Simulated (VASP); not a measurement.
# NaBI2 (P-3m1) in VASP: notebook, part 2 of 2

VASP 6.6.1.

## Step 4: Single point, PBE

This run uses another cell than the first one, of 29.15 Å³/atom.

Input file INCAR:

```
SYSTEM = NaBI2
PREC     = Accurate       ! precision mode
ENCUT    = 520            ! plane-wave cutoff, eV
EDIFF    = 1E-6           ! SCF threshold, eV
ISMEAR   = 0              ! smearing method
SIGMA    = 0.02           ! smearing width, eV
LREAL    = .False.        ! projectors in reciprocal space
LASPH    = .True.         ! aspherical terms in the spheres
NELM     = 100            ! most SCF steps
ALGO     = Normal         ! electronic algorithm
ISIF     = 2              ! what is computed and relaxed
LWAVE    = .False.        ! write WAVECAR
LCHARG   = .False.        ! write CHGCAR
GGA      = PE             ! functional
NBANDS   = 20             ! bands
```

Input file KPOINTS:

```
Automatic mesh
0
Gamma
  6 6 4
  0 0 0
```

Input file POSCAR:

```
NaBI2
1.0
    4.3046600340      0.0000000000      0.0000000000
   -2.1523300170      3.7279449442      0.0000000000
    0.0000000000      0.0000000000      7.2666389081
Na B I
1 1 2
Direct
    0.0000000000      0.0000000000      0.0000000000
    0.0000000000      0.0000000000      0.5000000000
    0.3333333333      0.6666666667      0.2788343488
    0.6666666667      0.3333333333      0.7211656512
```

Potentials or basis: VASP PAW PBE potentials, release 64 (Na_pv, B, I).

Launch:

```
> cat potpaw_PBE.64/Na_pv/POTCAR potpaw_PBE.64/B/POTCAR potpaw_PBE.64/I/POTCAR > POTCAR
> mpirun -np 1 vasp_std > vasp.out
```

OUTCAR:

```text
SYSTEM = NaBI2
   PREC = Accurate
   ENCUT = 520
   EDIFF = 1E-6
   ISMEAR = 0
   LREAL = .False.
   LASPH = .True.
   NELM = 100
   ISIF = 2
   GGA = PE

 ion  position               nearest neighbor table
   1  0.000  0.000  0.000-
   2  0.000  0.000  0.500-
   3  0.333  0.667  0.279-
   4  0.667  0.333  0.721-

  LATTYP: Found a hexagonal cell.
 ALAT       =     4.3046600340
 C/A-ratio  =     1.6880865970

  Lattice vectors:

 A1 = (   4.3046600340,   0.0000000000,   0.0000000000)
 A2 = (  -2.1523300170,   3.7279449442,   0.0000000000)
 A3 = (   0.0000000000,   0.0000000000,   7.2666389081)

Analysis of symmetry for initial positions (statically):
=====================================================================
 Subroutine PRICEL returns:
 Original cell was already a primitive cell.

 Routine SETGRP: Setting up the symmetry group for a
 hexagonal supercell.

 Subroutine GETGRP returns: Found 12 space group operations
 (whereof 12 operations were pure point group operations)
 out of a pool of 24 trial point group operations.

The static configuration has the point symmetry D_3d.

Analysis of symmetry for dynamics (positions and initial velocities):
=====================================================================
 Subroutine PRICEL returns:
 Original cell was already a primitive cell.

 Routine SETGRP: Setting up the symmetry group for a
 hexagonal supercell.

 Subroutine GETGRP returns: Found 12 space group operations
 (whereof 12 operations were pure point group operations)
 out of a pool of 24 trial point group operations.

The dynamic configuration has the point symmetry D_3d.

 Subroutine INISYM returns: Found 12 space group operations
[... 113 lines left out ...]
   EMIN   =  10.00;   EMAX   =-10.00  energy-range for DOS
   EFERMI =   0.00;   METHOD = LEGACY
   ISMEAR =     0;   SIGMA  =   0.02  broadening in eV -4-tet -1-fermi 0-gaus
   EFERMI_NEDOS =   21; number of points for ismear=-14 and -15
   IALGO  =     38    algorithm
   IMIX   =      4    mixing-type and parameters
     AMIX     =   0.40;   BMIX     =  1.00
     AMIX_MAG =   1.60;   BMIX_MAG =  1.00
  volume/ion in A,a.u.               =      29.15       196.73
  Fermi-wavevector in a.u.,A,eV,Ry     =   0.966565  1.826544 12.711226  0.934249
  Thomas-Fermi vector in A             =   2.096378
   LORBIT       =      0    0 simple, 1 ext, 2 COOP (PROOUT), +10 PAW based schemes
   GGA     = PE    functional components
   LHFCALC =     F    Hartree Fock is set to
   AEXX    =    0.0000 exact exchange contribution
   IVDW    =     0    specifies the selected vdW correction
   LEPSILON=     F    determine dielectric tensor
   LRPA    =     F    only Hartree local field effects (RPA)
 non-spin polarized calculation
 Gauss-broadening in eV      SIGMA  =   0.02
  energy-cutoff  :      520.00
  volume of cell :      116.61
 maximum number of plane-waves:      3150
   NGX = 17   NGY = 17   NGZ = 27

 number of electron      23.9999985 magnetization

 Free energy of the ion-electron system (eV)
  ---------------------------------------------------
  ext. energy  EPLUGINS =         0.00000000
  ---------------------------------------------------
  free energy    TOTEN  =        -9.98952388 eV

  energy without entropy =       -9.98952388  energy(sigma->0) =       -9.98952388

 E-fermi :   2.6989     XC(G=0):  -8.3539

 val. band max:        2.5730480317   @ k =   0.0000   0.1667   0.2500
 cond. band min:       4.1837179008   @ k =   0.0000   0.0000   0.5000
 fundamental gap:      1.6106698691
 Fermi energy:         2.6988753884

 k-point     1 :       0.0000    0.0000    0.0000
  band No.  band energies     occupation
      1     -20.8265      2.00000
      2     -20.8265      2.00000
      3     -20.8200      2.00000
      4      -9.9457      2.00000
      5      -9.3178      2.00000
      6      -2.5954      2.00000
[... 541 lines left out ...]
     19       9.8608      0.00000
     20      10.7151      0.00000

------------------------ aborting loop because EDIFF is reached ----------------------------------------

  FORCE on cell =-STRESS in cart. coord.  units (eV):
  Direction    XX          YY          ZZ          XY          YZ          ZX
  --------------------------------------------------------------------------------------
  -------------------------------------------------------------------------------------
  Total        0.0031428      0.0031428      0.0035318      0.0000000      0.0000000      0.0000000
  in kB        0.0431807      0.0431807      0.0485252      0.0000000      0.0000000      0.0000000
  external PRESSURE =       0.0449622 kB  Pullay stress =       0.0000000 kB

 VOLUME and BASIS-vectors are now :
 -----------------------------------------------------------------------------
  energy-cutoff  :      520.00
  volume of cell :      116.61
      direct lattice vectors                 reciprocal lattice vectors
     4.304660034  0.000000000  0.000000000     0.232306382  0.134122152  0.000000000
    -2.152330017  3.727944944  0.000000000     0.000000000  0.268244305  0.000000000
     0.000000000  0.000000000  7.266638908     0.000000000  0.000000000  0.137615205

 POSITION                                       TOTAL-FORCE (eV/Angst)
 -----------------------------------------------------------------------------------
      0.00000      0.00000      0.00000         0.000000      0.000000      0.000000
      0.00000      0.00000      3.63332         0.000000      0.000000      0.000000
     -0.00000      2.48530      2.02619        -0.000000      0.000000      0.003736
      2.15233      1.24265      5.24045        -0.000000     -0.000000     -0.003736
 -----------------------------------------------------------------------------------
    total drift:                               -0.000000      0.000000     -0.000000

  FREE ENERGIE OF THE ION-ELECTRON SYSTEM (eV)
  ---------------------------------------------------
  free  energy   TOTEN  =        -9.9895238797 eV

  energy  without entropy=       -9.9895238797  energy(sigma->0) =       -9.98952388
```

It took 32 s on 1 thread of Intel Xeon (Emerald Rapids), shared host; peak memory 0.25 GiB.

What came out:

```yaml
Free_energy: -9.9895 eV
Pressure: 0.0 GPa
Largest_force: 0.004 eV/Å
Band_gap_on_the_k_mesh: 1.61 eV (least direct gap 1.89 eV)
```

Forces on the atoms (eV/Å):
```
Na   0.000  0.000  0.000
B    0.000  0.000  0.000
I    0.000  0.000  0.004
I    0.000  0.000 -0.004
```

Caveat: spin-orbit coupling is left out, which moves the levels of the heavy elements.

## Step 5: Relaxation of cell and atoms, PBE

Input file INCAR:

```
SYSTEM = NaBI2
PREC = Accurate
ENCUT = 600
EDIFF = 1E-7
ISMEAR = 0
SIGMA = 0.1
LREAL = .FALSE.
LASPH = .TRUE.
NELM = 100
ALGO = Normal
ISIF = 3
LWAVE = .FALSE.
LCHARG = .FALSE.
GGA = PE
IBRION = 2
NSW = 90
EDIFFG = -0.04
```

Input file KPOINTS:

```
regular mesh
0
G
  6 6 4
  0 0 0
```

Input file POSCAR:

```
NaBI2
1.0
    4.1736682200      0.0000000000      0.0000000000
   -2.0868341100      3.6145027000      0.0000000000
    0.0000000000      0.0000000000      6.4691857400
Na B I
1 1 2
Direct
    0.0000000000      0.0000000000      0.0000000000
    0.0000000000      0.0000000000      0.5000000000
    0.3333333300      0.6666666700      0.2500000000
    0.6666666700      0.3333333300      0.7500000000
```

Launch:

```
> cat potpaw_PBE.64/Na_pv/POTCAR potpaw_PBE.64/B/POTCAR potpaw_PBE.64/I/POTCAR > POTCAR
> mpirun -np 1 vasp_std > vasp.out
```

Wall time 7.3 min (1 thread of Intel Xeon (Emerald Rapids), shared host); peak memory 0.29 GiB.

Results (log left out):

- Free energy: -9.9880 eV
- Relaxed volume: 29.20 Å³/atom
- Relaxed cell: a = 4.318 Å, b = 4.318 Å, c = 7.235 Å, α = 90.00°, β = 90.00°, γ = 120.00°
- Space group after relaxing (to 0.1 Å): P-3m1 (No. 164)
- Energy gained by relaxing: 121.8 meV/atom
- Ionic steps: 11
- Pressure after relaxing: 0.0 GPa
- Largest force after relaxing: 0.022 eV/Å
- Band gap on the k mesh: 1.58 eV (least direct gap 1.89 eV)

Forces in eV/Å, atoms in the order of the input:
```
Na   0.000  0.000  0.000
B    0.000  0.000  0.000
I    0.000  0.000 -0.022
I    0.000  0.000  0.022
```

Stress tensor (GPa, compression positive):
```
-0.08  0.00  0.00
 0.00 -0.08  0.00
 0.00  0.00  0.10
```

The path:
| step | energy change (eV) | largest force (eV/Å) | pressure (GPa) | volume (Å³) |
| --- | --- | --- | --- | --- |
| 1 | 0.0000 | 0.9823 | 6.11 | 97.59 |
| 2 | -0.3677 | 0.5366 | 1.28 | 111.33 |
| 3 | -0.4108 | 0.3410 | -0.79 | 122.13 |
| 4 | -0.4140 | 0.3743 | -0.44 | 119.85 |
| 5 | -0.4140 | 0.3817 | -0.36 | 119.37 |
| 6 | -0.4360 | 0.3191 | -0.27 | 118.62 |
| 7 | -0.4783 | 0.1121 | 0.08 | 116.32 |
| 8 | -0.4305 | 0.4072 | 1.15 | 111.59 |
| 9 | -0.4843 | 0.0067 | 0.28 | 115.22 |
| 10 | -0.4843 | 0.0153 | 0.30 | 115.13 |
| 11 | -0.4871 | 0.0218 | -0.02 | 116.82 |

Final structure:
```
Na B I
1.0
     4.31796    0.00000    0.00000
    -2.15898    3.73946    0.00000
     0.00000    0.00000    7.23482
Na B I
1 1 2
Direct
  0.00000 0.00000 0.00000
  0.00000 0.00000 0.50000
  0.33333 0.66667 0.27959
  0.66667 0.33333 0.72041
```

Levels at points of the mesh, in eV from the valence-band top:
| k point | band 9 | band 10 | band 11 | band 12 | band 13 | band 14 | band 15 | band 16 |
| --- | --- | --- | --- | --- | --- | --- | --- | --- |
| (0.00, 0.00, 0.00) | -1.15 | -1.10 | -1.10 | -1.01 | 1.73 | 2.43 | 2.43 | 4.72 |
| (0.50, 0.00, 0.00) | -2.31 | -1.73 | -1.08 | -0.66 | 2.21 | 2.95 | 3.79 | 4.72 |
| (0.00, 0.00, 0.50) | -1.21 | -1.01 | -1.01 | -0.30 | 1.58 | 2.33 | 2.33 | 5.61 |
| (0.50, 0.00, 0.50) | -2.11 | -1.56 | -1.24 | -0.80 | 2.58 | 2.81 | 3.18 | 5.25 |

Caveat: the volume moved by over 15 % at a fixed basis, so the end points are rough; spin-orbit coupling is left out, which moves the levels of the heavy elements. A k mesh can miss the band edges.

## Step 6: Relaxation of cell and atoms, PBE

This run uses another cell than the first one, of 29.17 Å³/atom.

Input file INCAR:

```
SYSTEM = NaBI2
PREC = Accurate ; ENCUT = 600
EDIFF = 1E-6 ; ISMEAR = 0
SIGMA = 0.02 ; LREAL = .FALSE.
LASPH = .TRUE. ; NELM = 100
ALGO = Normal ; ISIF = 3
LWAVE = .FALSE. ; LCHARG = .FALSE.
GGA = PE ; IBRION = 2
NSW = 100 ; EDIFFG = -0.01
```

KPOINTS is that of step 5.

Input file POSCAR:

```
NaBI2
1.0
    4.3451264455      0.0000000000      0.0000000000
   -2.1725632227      3.7629898844      0.0000000000
    0.0000000000      0.0000000000      7.1356087753
Na B I
1 1 2
Direct
    0.0000000000      0.0000000000      0.0000000000
    0.0000000000      0.0000000000      0.5000000000
    0.3333333333      0.6666666667      0.2767414763
    0.6666666667      0.3333333333      0.7232585237
```

Potentials or basis: VASP PAW PBE potentials, release 64 (Na_pv, B, I).

Launch:

```
> cat potpaw_PBE.64/Na_pv/POTCAR potpaw_PBE.64/B/POTCAR potpaw_PBE.64/I/POTCAR > POTCAR
> mpirun -np 1 vasp_std > vasp.out
```

Wall time 5 min (1 thread of Intel Xeon (Emerald Rapids), shared host); peak memory 0.31 GiB.

It converged, with:

| Quantity | Value |
| --- | --- |
| Free energy | -9.9894 eV |
| Relaxed volume | 29.14 Å³/atom |
| Relaxed cell | a = 4.303 Å, b = 4.303 Å, c = 7.268 Å, α = 90.00°, β = 90.00°, γ = 120.00° |
| Space group after relaxing (to 0.1 Å) | P-3m1 (No. 164) |
| Energy gained by relaxing | 1.1 meV/atom |
| Ionic steps | 7 |
| Pressure after relaxing | 0.0 GPa |
| Largest force after relaxing | 0.009 eV/Å |
| Band gap on the k mesh | 1.61 eV (least direct gap 1.88 eV) |

Forces on the atoms (eV/Å):
```
Na   0.000  0.000  0.000
B    0.000  0.000  0.000
I    0.000  0.000  0.009
I    0.000  0.000 -0.009
```

The path:
```
step  energy change (eV)  largest force (eV/Å)  pressure (GPa)  volume (Å³)
   1              0.0000                0.0394            0.02       116.67
   2             -0.0013                0.0359           -0.01       116.73
   3             -0.0037                0.0253           -0.04       116.90
   4             -0.0022                0.0041           -0.11       117.18
   5             -0.0042                0.0179           -0.07       116.99
   6             -0.0043                0.0104            0.01       116.59
   7             -0.0043                0.0092            0.02       116.54
```

Final structure:
```
Na B I
1.0
     4.30289    0.00000    0.00000
    -2.15145    3.72641    0.00000
     0.00000    0.00000    7.26844
Na B I
1 1 2
Direct
  0.00000 0.00000 0.00000
  0.00000 0.00000 0.50000
  0.33333 0.66667 0.27864
  0.66667 0.33333 0.72136
```

Levels at points of the mesh, in eV from the valence-band top:
| k point | band 8 | band 9 | band 10 | band 11 | band 12 | band 13 | band 14 | band 15 | band 16 |
| --- | --- | --- | --- | --- | --- | --- | --- | --- | --- |
| (0.00, 0.00, 0.00) | -1.13 | -1.13 | -1.07 | -1.07 | -1.05 | 1.77 | 2.43 | 2.43 | 4.73 |
| (0.50, 0.00, 0.00) | -2.62 | -2.29 | -1.76 | -1.08 | -0.66 | 2.22 | 2.93 | 3.75 | 4.71 |
| (0.00, 0.00, 0.50) | -1.19 | -1.19 | -0.99 | -0.99 | -0.27 | 1.61 | 2.34 | 2.34 | 5.61 |
| (0.50, 0.00, 0.50) | -2.20 | -2.13 | -1.57 | -1.24 | -0.84 | 2.57 | 2.80 | 3.17 | 5.24 |

Caveat: spin-orbit coupling is left out, which moves the levels of the heavy elements.

## Step 7: Summary

| task | cell | cutoff (eV) | smearing | gap on the mesh (eV) | pressure (GPa) | relaxed volume (Å³/atom) | largest force (eV/Å) |
| --- | --- | --- | --- | --- | --- | --- | --- |
| single point | a = 4.174, b = 4.174, c = 6.469 Å, angles 90.0, 90.0, 120.0°, 4 atoms, atomic positions A | 520 | gaussian 0.1 eV | 1.34 | 6.1 | - | 0.98 |
| single point | a = 4.345, b = 4.345, c = 7.136 Å, angles 90.0, 90.0, 120.0°, 4 atoms, atomic positions B | 520 | gaussian 0.1 eV | 1.54 | 0.0 | - | 0.04 |
| single point | a = 4.305, b = 4.305, c = 7.267 Å, angles 90.0, 90.0, 120.0°, 4 atoms, atomic positions C | 520 | gaussian 0.02 eV | 1.61 | 0.0 | - | - |
| relaxation of cell and atoms | relaxed from a = 4.174, b = 4.174, c = 6.469 Å, angles 90.0, 90.0, 120.0°, 4 atoms, atomic positions A | 600 | gaussian 0.1 eV | 1.58 | 0.0 | 29.20 | 0.02 |
| relaxation of cell and atoms | relaxed from a = 4.345, b = 4.345, c = 7.136 Å, angles 90.0, 90.0, 120.0°, 4 atoms, atomic positions B | 600 | gaussian 0.02 eV | 1.61 | 0.0 | 29.14 | 0.01 |

Alike in all rows: level PBE; potentials or basis VASP PAW PBE potentials, release 64 (Na_pv, B, I); no spin polarisation; k mesh 6 × 6 × 4.

Caveats: spin-orbit coupling is left out, which moves the levels of the heavy elements; the cell stands under pressure (at least some runs); the volume moved by over 15 % at a fixed basis, so the end points are rough (at least some runs).

Total energies depend on the potentials used, so only differences within one code and one set of settings carry meaning.
